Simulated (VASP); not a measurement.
A run of VASP 6.6.1 is set up as follows.

File INCAR:

```
SYSTEM = TaGeW6
PREC = Accurate
ENCUT = 500
EDIFF = 1E-6
ISMEAR = 0
SIGMA = 0.2
LREAL = .FALSE.
LASPH = .TRUE.
NELM = 120
ALGO = Normal
ISIF = 2
LWAVE = .FALSE.
LCHARG = .FALSE.
GGA = PE
NBANDS = 64
GGA_COMPAT = .FALSE.
```

The input KPOINTS:

```
Automatic mesh
0
G
  3 3 3
  0 0 0
```

The input POSCAR:

```
TaGeW6
1.0
    5.0751868861      0.0000000000      0.0000000000
    0.0000000000      5.0751868861      0.0000000000
    0.0000000000      0.0000000000      5.0751868861
Ta Ge W
1 1 6
Direct
    0.0000000000      0.0000000000      0.0000000000
    0.5000000000      0.5000000000      0.5000000000
    0.0000000000      0.5000000000      0.7477854135
    0.5000000000      0.2522145865      0.0000000000
    0.7477854135      0.0000000000      0.5000000000
    0.0000000000      0.5000000000      0.2522145865
    0.5000000000      0.7477854135      0.0000000000
    0.2522145865      0.0000000000      0.5000000000
```

Potentials or basis: VASP PAW PBE potentials, release 64 (Ta_pv, Ge_d, W_sv).

Command:

```bash
$ cat potpaw_PBE.64/Ta_pv/POTCAR potpaw_PBE.64/Ge_d/POTCAR potpaw_PBE.64/W_sv/POTCAR > POTCAR
$ mpirun -np 1 vasp_std > vasp.out
```

(1) Predict the pressure.

(2) What does it give for the band gap on the k mesh?

(3) What does it give for the largest force?

Answers

(1) -0.2 GPa.

(2) zero (an odd number of electrons rules out a gap without spin polarisation).

(3) 0.061 eV/Å.

Caveat: the k points lie up to 0.41 Å⁻¹ apart, too coarse for converged energies and pressures of a metal; spin-orbit coupling is left out, which moves the levels of the heavy elements.

The PBE single point behind this (8 atoms in its input) took 54 s of wall time on one MPI rank of Intel Xeon (Emerald Rapids). The host was shared with other jobs, which can slow a run.
